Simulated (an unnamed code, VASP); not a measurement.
**W2C in VASP and in the unnamed code**

INCAR

```
SYSTEM = W2C
PREC     = Accurate       ! precision mode
ENCUT    = 600            ! plane-wave cutoff, eV
EDIFF    = 1E-6           ! SCF threshold, eV
ISMEAR   = -1             ! smearing method
SIGMA    = 0.05           ! smearing width, eV
LREAL    = .False.        ! projectors in reciprocal space
LASPH    = .True.         ! aspherical terms in the spheres
NELM     = 120            ! most SCF steps
ALGO     = Normal         ! electronic algorithm
ISIF     = 2              ! what is computed and relaxed
LWAVE    = .False.        ! write WAVECAR
LCHARG   = .False.        ! write CHGCAR
GGA      = PE             ! functional
NBANDS   = 23             ! bands
GGA_COMPAT= .False.
```

Contents of KPOINTS:

```
regular mesh
0
Gamma
  10 10 6
  0 0 0
```

Contents of POSCAR:

```
W2C
1.0
    3.1302579020      0.0000000000      0.0000000000
   -1.5651289510      2.7108828635      0.0000000000
    0.0000000000      0.0000000000      4.7701851776
W C
2 1
Direct
    0.6666666667      0.3333333333      0.2536690000
    0.3333333333      0.6666666667      0.7463310000
    0.0000000000      0.0000000000      0.0000000000
```

Contents of input.yaml:

```yaml
crystal:
  lattice:
    - [3.130257902, 0.0, 0.0]
    - [-1.565128951, 2.7108828635, 0.0]
    - [0.0, 0.0, 4.7701851776]
  atoms:
    - { symbol: W, position: [0.6666666667, 0.3333333333, 0.253669] }
    - { symbol: W, position: [0.3333333333, 0.6666666667, 0.746331] }
    - { symbol: C, position: [0.0, 0.0, 0.0] }
kpoints:
  mp_grid: { grid: [10, 10, 6] }
scf:
  occupations: { method: fermi_dirac, width: 0.05 }
hamiltonian:
  xc: pbe
  pseudopotentials: { kind: all_electron, lapw: { basis_error: 0.001 } }
output:
  forces: true
  stress: true
  eigenvalues: true
```

Change from the starting cell: volume scaled by 1.06.

Alike in both runs: task single point; functional PBE; k mesh 10 × 10 × 6; occupations fermi-dirac, width 0.05 eV; no spin polarisation.

|  | VASP | unnamed code |
| --- | --- | --- |
| version | VASP 6.6.1 | unnamed code |
| potentials or method | VASP PAW PBE potentials, release 64 (W_sv, C), cutoff 600 eV | all-electron LAPW, scalar-relativistic |

The unnamed code gave:

| Quantity | Value |
| --- | --- |
| gap on the k mesh at the Fermi level (eV) | none |
| pressure (GPa) | -18.5 |
| rms of the force components (eV/Å) | 0.212 |

Q: Which values does VASP return?

A: gap on the k mesh at the Fermi level (eV): none; pressure (GPa): -18.1; rms of the force components (eV/Å): 0.195.

Atom by atom the forces differ by 0.017 eV/Å (rms over components). A gap of «none» marks a metal or a gap that the smearing closes. The unnamed code ran all-electron here, and VASP with PAW potentials.

Spin-orbit coupling is off throughout.

Time and hardware:

|  | VASP | unnamed code |
| --- | --- | --- |
| wall time | not given | 53 s |
| run on | 1 core | 2 threads |
| processor | Intel Xeon 8259CL | AMD EPYC 7R43 (Zen 3) |
| launch command | `mpirun -np 1 vasp_std > vasp.out` | `dft run input.yaml --threads 2 --pin off --max-ram 5120MiB --backend cpu --events-out ev --progress --plain --runs-dir out` |

Each time is that of a single run on a host shared with other jobs, which can slow it. A run may also have computed things that aren't shown. The unnamed code was a development build. These times show the scale of the cost.
